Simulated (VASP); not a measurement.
Here is a VASP 6.6.1 calculation.

The input INCAR:

```
SYSTEM = IrRh5
ALGO     = Fast           ! electronic algorithm
EDIFF    = 1E-6           ! SCF threshold, eV
EDIFFG   = -0.01          ! ionic threshold
ENCUT    = 600            ! plane-wave cutoff, eV
GGA      = PE             ! functional
IBRION   = 2              ! ionic algorithm
ISIF     = 4              ! what is computed and relaxed
ISMEAR   = 0              ! smearing method
LASPH    = .TRUE.         ! aspherical terms in the spheres
LCHARG   = .FALSE.        ! write CHGCAR
LREAL    = .FALSE.        ! projectors in reciprocal space
LWAVE    = .FALSE.        ! write WAVECAR
NELM     = 80             ! most SCF steps
NSW      = 50             ! ionic steps
PREC     = Accurate       ! precision mode
SIGMA    = 0.1            ! smearing width, eV
```

KPOINTS

```
k-points
0
G
  18 18 4
  0 0 0
```

The input POSCAR:

```
IrRh5
1.0
    2.7823845494      0.0000000295      0.0000000000
   -1.3911923002      2.4096156882      0.0000000000
    0.0000000000      0.0000000000     13.4439761930
Ir Rh
1 5
Direct
    0.6666666667      0.3333333333      0.5000000000
    0.3333333333      0.6666666667      0.6661772811
    0.3333333333      0.6666666667      0.0000000000
    0.3333333333      0.6666666667      0.3338227189
    0.6666666667      0.3333333333      0.8338874773
    0.6666666667      0.3333333333      0.1661125227
```

Potentials or basis: VASP PAW PBE potentials, release 64 (Ir, Rh_pv).

Run with:

```bash
$ cat potpaw_PBE.64/Ir/POTCAR potpaw_PBE.64/Rh_pv/POTCAR > POTCAR
$ mpirun -np 1 vasp_std > vasp.out
```

**Question.** Predict the band gap on the k mesh.

**Answer.** Zero (bands 42 and 43 overlap by 1.92 eV).

Final structure:
```
Ir Rh
1.0
     2.78291    0.00000    0.00000
    -1.39146    2.41007    0.00000
     0.00000    0.00000   13.43889
Ir Rh
1 5
Direct
  0.66667 0.33333 0.50000
  0.33333 0.66667 0.66579
  0.33333 0.66667 0.00000
  0.33333 0.66667 0.33421
  0.66667 0.33333 0.83378
  0.66667 0.33333 0.16622
```

Caveat: spin-orbit coupling is left out, which moves the levels of the heavy elements.

Run time: the PBE cell relaxation behind this (6 atoms in its input) took 93 min of wall time on one MPI rank of virtual AMD Turin. The host was shared, so the time is rough.
